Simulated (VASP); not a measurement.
Input of a VASP 6.6.1 run:

The input POSCAR:

```
Na2CoF6
1.0
    0.0000000000      3.8096380000      3.8096380000
    3.8096380000      0.0000000000      3.8096380000
    3.8096380000      3.8096380000      0.0000000000
F Na Co
6 2 1
Direct
    0.8050000000      0.1950000000      0.1950000000
    0.1950000000      0.8050000000      0.1950000000
    0.1950000000      0.8050000000      0.8050000000
    0.8050000000      0.1950000000      0.8050000000
    0.1950000000      0.1950000000      0.8050000000
    0.8050000000      0.8050000000      0.1950000000
    0.2500000000      0.2500000000      0.2500000000
    0.7500000000      0.7500000000      0.7500000000
    0.0000000000      0.0000000000      0.0000000000
```

Contents of INCAR.step1:

```
SYSTEM = Na2CoF6
ALGO     = Normal         ! electronic algorithm
EDIFF    = 1E-4           ! SCF threshold, eV
ENCUT    = 520            ! plane-wave cutoff, eV
GGA      = PE             ! functional
ISMEAR   = 0              ! smearing method
LASPH    = .TRUE.         ! aspherical terms in the spheres
LCHARG   = .FALSE.        ! write CHGCAR
LREAL    = .FALSE.        ! projectors in reciprocal space
LWAVE    = .TRUE.         ! write WAVECAR
NBANDS   = 42             ! bands
NELM     = 60             ! most SCF steps
PREC     = Accurate       ! precision mode
SIGMA    = 0.0176         ! smearing width, eV
```

Contents of INCAR.step2:

```
SYSTEM = Na2CoF6
ALGO     = Normal         ! electronic algorithm
EDIFF    = 1E-6           ! SCF threshold, eV
ENCUT    = 520            ! plane-wave cutoff, eV
ISIF     = 2              ! what is computed and relaxed
ISMEAR   = 0              ! smearing method
ISTART   = 1            
LASPH    = .TRUE.         ! aspherical terms in the spheres
LCHARG   = .FALSE.        ! write CHGCAR
LMIXTAU  = .TRUE.       
LREAL    = .FALSE.        ! projectors in reciprocal space
LWAVE    = .FALSE.        ! write WAVECAR
METAGGA  = R2SCAN         ! meta-GGA
NBANDS   = 42             ! bands
NELM     = 60             ! most SCF steps
PREC     = Accurate       ! precision mode
SIGMA    = 0.0176         ! smearing width, eV
```

File KPOINTS:

```
k-points
0
G
  4 4 4
  0 0 0
```

Potentials or basis: VASP PAW PBE potentials, release 64 (F, Na_pv, Co).

Run with:

```console
$ cat potpaw_PBE.64/F/POTCAR potpaw_PBE.64/Na_pv/POTCAR potpaw_PBE.64/Co/POTCAR > POTCAR
$ cp INCAR.step1 INCAR
$ mpirun -np 1 vasp_std > vasp.out
$ cp INCAR.step2 INCAR
$ mpirun -np 1 vasp_std > vasp.out
```

(1) What does it give for the largest force?

(2) What does it give for the band gap on the k mesh?

Results:

(1) 18.313 eV/Å.

(2) zero (an odd number of electrons rules out a gap without spin polarisation).

Caveat: the PAW data sets were made with another functional, which shifts forces and pressure a little; an odd number of electrons without spin polarisation forces a metal; a magnetic or distorted state may lie lower; the run has no spin polarisation; semilocal functionals often make such compounds metallic where correlation or magnetic order opens a gap, which also shifts bond lengths.

Run time: the r2SCAN single point behind this (9 atoms in its input) took 3.4 min (wall time) on one MPI rank of AMD EPYC 7R43 (Zen 3). The host was shared, so the time is rough.
